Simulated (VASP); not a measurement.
A run of VASP 6.6.1 is set up as follows.

File POSCAR:

```
BP
1.0
   -0.0113450000      2.2690000000      2.2690000000
    2.2576550000      0.0000000000      2.2576550000
    2.2690000000      2.2690000000     -0.0113450000
B P
1 1
Direct
    0.0000000000      0.0000000000      0.0000000000
    0.7500000000      0.7500000000      0.7500000000
```

The input INCAR.step1:

```
PREC = Accurate
ENCUT = 520
ISMEAR = 0
SIGMA = 0.05
LREAL = False
LASPH = True
NELM = 100
NBANDS = 11
GGA = PE
ALGO = Normal
EDIFF = 1E-4
LWAVE = True
LCHARG = False
```

File INCAR.step2:

```
PREC = Accurate
ENCUT = 520
EDIFF = 1E-7
ISMEAR = 0
SIGMA = 0.05
LREAL = False
LASPH = True
NELM = 100
ALGO = Normal
ISIF = 2
LWAVE = False
LCHARG = False
METAGGA = R2SCAN
LMIXTAU = True
NBANDS = 11
ISTART = 1
```

The input KPOINTS:

```
regular mesh
0
Gamma
  10 10 10
```

Potentials or basis: VASP PAW PBE potentials, release 64 (B, P).

Launch:

```console
$ cat potpaw_PBE.64/B/POTCAR potpaw_PBE.64/P/POTCAR > POTCAR
$ cp INCAR.step1 INCAR
$ mpirun -np 1 vasp_std > vasp.out
$ cp INCAR.step2 INCAR
$ mpirun -np 1 vasp_std > vasp.out
```

(1) Predict the pressure.

(2) What does it give for the band gap on the k mesh?

(3) What does it give for the largest force?

## Answers

(1) -0.6 GPa.

(2) 1.43 eV (least direct gap 3.52 eV).

(3) 0.068 eV/Å.

Caveat: the cell differs from its parent crystal (strain -0.0100 x Voigt [0, 0, 0, 0, 1, 0]); the PAW data sets were made with another functional, which shifts forces and pressure a little.

Run time: the r2SCAN single point behind this (2 atoms in its input) took 2.6 min of wall time on one MPI rank of Intel Xeon Platinum 8175M (Skylake/Cascade Lake). The host was shared with other jobs.
